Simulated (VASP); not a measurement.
A run of VASP 6.6.1 is set up as follows.

The input INCAR:

```
  ALGO = Normal
  EDIFF = 1E-6
  ENCUT = 650
  GGA = PE
  GGA_COMPAT = F
  ISIF = 2
  ISMEAR = -1
  ISYM = -1
  LASPH = T
  LCHARG = F
  LREAL = Auto
  LWAVE = F
  NBANDS = 168
  NELECT = 282.0
  NELM = 120
  PREC = Accurate
  SIGMA = 0.01
```

Contents of KPOINTS:

```
explicit points
1
Reciprocal
  0.25000000   0.25000000   0.25000000 1
```

Contents of POSCAR:

```
Li8Nb8CuO24
1.0
    2.5949501400      1.4981951600      4.6722232500
   -5.1899002700      2.9963903200      9.3444465000
    0.0000000000     -5.9927806400      9.3444465000
Li Nb O Cu
8 8 24 1
Direct
    0.5750101056      0.4269861536      0.3166889710
    0.2405393484      0.1037350600      0.1106277131
    0.7249997664      0.3568766545      0.8602255286
    0.2343655247      0.1129948208      0.6176236216
    0.7313871224      0.8603845707      0.3574944211
    0.2249928715      0.6041906627      0.1102632190
    0.7247355723      0.8593879348      0.8616213951
    0.2225748395      0.6119475223      0.6061900806
    0.9785557300      0.5095828804      0.5088900882
    0.5473615313      0.2382565787      0.2427347488
    1.0169567478      0.5038125819      0.9925200301
    0.4836352639      0.2504160635      0.7624522830
    1.0083120927      0.9966710990      0.5035532104
    0.5046558554      0.7553607157      0.2477925667
    1.0101166013      0.9964808468      0.9985889233
    0.5012646520      0.7523350307      0.7523376793
    0.2774165076      0.3307818871      0.4428349497
    0.6601434672      0.4435883664      0.1278504389
    0.8987684775      0.1354868783      0.3182864964
    0.4059467755      0.0685079912      0.3856120080
    0.7940293753      0.1934606806      0.0623459626
    0.1709069777      0.3964812383      0.1828479327
    0.2908959657      0.3165849903      0.9465664554
    0.6353067102      0.4456438691      0.6441783282
    0.8969965511      0.1362363994      0.8223677147
    0.3947232340      0.0663589074      0.8922306601
    0.7761829338      0.1866193881      0.5845747164
    0.1381254902      0.3885444142      0.6993062010
    0.2800405027      0.8217165879      0.4467395215
    0.6477810877      0.9435246092      0.1409234789
    0.8888690559      0.6413342662      0.3230842610
    0.3771368868      0.5801114204      0.3942750528
    0.7790877045      0.6907644774      0.0739749122
    0.1467154465      0.8927632570      0.1933016779
    0.2882624522      0.8159986648      0.9451543868
    0.6464875669      0.9457488096      0.6398679265
    0.9030907186      0.6406763548      0.8162714214
    0.4002668330      0.5704811885      0.8851800961
    0.7792232656      0.6981108179      0.5707927968
    0.1472813003      0.8885682558      0.6947893978
    0.9473086863      0.3267889015      0.3994979182
```

Potentials or basis: VASP PAW PBE potentials, release 64 (Li_sv, Nb_sv, O, Cu).

Run with:

```console
$ cat potpaw_PBE.64/Li_sv/POTCAR potpaw_PBE.64/Nb_sv/POTCAR potpaw_PBE.64/O/POTCAR potpaw_PBE.64/Cu/POTCAR > POTCAR
$ mpirun -np 1 vasp_std > vasp.out
```

(1) Estimate the largest force.

Results:

(1) 0.369 eV/Å.

Caveat: the cell carries a net charge on a neutralising background, which shifts energy and pressure.

Time and hardware: the PBE single point behind this (41 atoms in its input) took 4.3 min of wall time on one MPI rank of Intel Xeon 6975P-C (Granite Rapids). The host was shared, so the time is rough.
